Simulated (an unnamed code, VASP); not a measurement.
Two plane-wave programs on C10N

```xyz
22
Lattice="5.0304 0.0000 0.0000 0.0000 3.5570 0.0000 0.0000 0.0000 23.3751" Properties=species:S:1:pos:R:3 pbc="T T T"
C     1.2576    0.0000    4.0000
C     3.7728    0.0000    4.0000
C     0.0000    0.8893    4.0000
C     2.5152    0.8893    4.0000
C     0.0000    1.7785    5.2576
C     2.5152    1.7785    5.2576
C     1.2576    2.6678    5.2576
C     3.7728    2.6678    5.2576
C     1.2576    0.0085    6.5119
C     3.7728    0.0085    6.5119
C     0.0000    0.8808    6.5119
C     2.5152    0.8808    6.5119
C     0.0000    1.8122    7.8044
C     2.5152    1.8122    7.8044
C     1.2576    2.6341    7.8044
C     3.7728    2.6341    7.8044
C     1.2576    0.1020    8.8751
C     3.7728    0.1020    8.8751
C     0.0000    0.7873    8.8751
C     2.5152    0.7873    8.8751
N     1.2576    0.9912   11.7751
N     1.2576    0.9912   12.8751
```

Alike in both runs: task single point; functional PBE; dispersion D3(BJ); k mesh 5 × 8 × 1; occupations gaussian, width 0.05 eV; no spin polarisation.

|  | VASP | unnamed code |
| --- | --- | --- |
| version | VASP 6.6.1 | unnamed code |
| potentials or method | VASP PAW PBE potentials, release 64 (C, N) | scalar-relativistic, plane waves, PAW |
| plane-wave cutoff (eV) | 520 | 420 |
| valence electrons in the cell | 90 | 90 |

```csv
,VASP,unnamed code,unnamed code less VASP
gap on the k mesh at the Fermi level (eV),none,none,-
rms of the force components (eV/Å),1.187,1.136,-0.0509
```

Atom by atom the forces differ by 0.314 eV/Å (rms over components). A gap of «none» marks a metal or a gap that the smearing closes.

Noted on VASP's run: the standard files for N, O and F lose accuracy on very short bonds.

Cost of the runs:

- unnamed code: 28 s of wall time on 2 threads of an Arm Neoverse V1, started by `dft run input.yaml --threads 2 --pin off --max-ram 6144MiB --backend cpu --events-out ev --progress --plain --runs-dir out`.

Each run was timed once on a host shared with other jobs, which can slow it. A run may also have computed things that aren't shown. The unnamed code was a development build. These times show the scale of the cost.
